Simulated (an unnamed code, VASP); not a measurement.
# GaSb3: VASP beside the unnamed code

The input INCAR:

```
SYSTEM = GaSb3
PREC = Accurate ; ENCUT = 520
EDIFF = 1E-7 ; ISMEAR = 0
SIGMA = 0.15 ; LREAL = .FALSE.
LASPH = .TRUE. ; NELM = 80
ALGO = Normal ; ISIF = 2
LWAVE = .FALSE. ; LCHARG = .FALSE.
GGA = CA ; NBANDS = 22
```

KPOINTS

```
Automatic mesh
0
G
  10 10 10
  0 0 0
```

POSCAR

```
GaSb3
1.0
    0.0000000000      3.7182721368      3.6201097524
    3.7182721368      0.0000000000      3.6201097524
    3.7182721368      3.7182721368      0.0000000000
Ga Sb
1 3
Direct
    0.0000000000      0.0000000000      0.0000000000
    0.2500000000      0.2500000000      0.2500000000
    0.7500000000      0.7500000000      0.7500000000
    0.5000000000      0.5000000000      0.5000000000
```

Input for the unnamed code:

```yaml
crystal:
  lattice:
    - [0.0, 3.7182721368, 3.6201097524]
    - [3.7182721368, 0.0, 3.6201097524]
    - [3.7182721368, 3.7182721368, 0.0]
  atoms:
    - { symbol: Ga, position: [0.0, 0.0, 0.0] }
    - { symbol: Sb, position: [0.25, 0.25, 0.25] }
    - { symbol: Sb, position: [0.75, 0.75, 0.75] }
    - { symbol: Sb, position: [0.5, 0.5, 0.5] }
basis:
  ecutwfc: 420
kpoints:
  mp_grid: { grid: [10, 10, 10] }
hamiltonian:
  xc: lda
  pseudopotentials: { kind: paw, paw: { folder: soft_1 } }
scf:
  occupations: { method: gaussian, width: 0.15 }
output:
  forces: true
  stress: true
  eigenvalues: true
```

Alike in both runs: task single point; functional LDA; k mesh 10 × 10 × 10; occupations gaussian, width 0.15 eV; no spin polarisation.

```csv
,VASP,unnamed code
version,VASP 6.6.1,unnamed code
potentials or method,"VASP PAW LDA potentials, release 64 (Ga_d, Sb), cutoff 520 eV","scalar-relativistic, plane waves, PAW"
valence electrons in the cell,28,58
```

|  | VASP | unnamed code | unnamed code less VASP |
| --- | --- | --- | --- |
| gap on the k mesh at the Fermi level (eV) | none | none | - |
| pressure (GPa) | -2.9 | -3.0 | -0.06 |
| traceless stress, the component that is largest in VASP (GPa) | 0.49 | 0.48 | -0.008 |

LDA's correlation is that of Perdew and Zunger in VASP and of Perdew and Wang (1992) in the unnamed code. A gap of «none» marks a metal or a gap that the smearing closes. VASP's potentials hold 28 valence electrons a cell and the unnamed code's 58, so a difference there can come from the potentials and not from the codes.

Spin-orbit coupling is off throughout.

Cost of the runs:

- unnamed code: 20 s of wall time on 2 threads of an Arm Neoverse N1, started by `dft run input.yaml --threads 2 --pin off --max-ram 4096MiB --backend cpu --events-out ev --progress --plain --runs-dir out`.

Each run was timed once on a shared host, so it is rough. A run may also have computed things that aren't shown. The unnamed code was a development build.
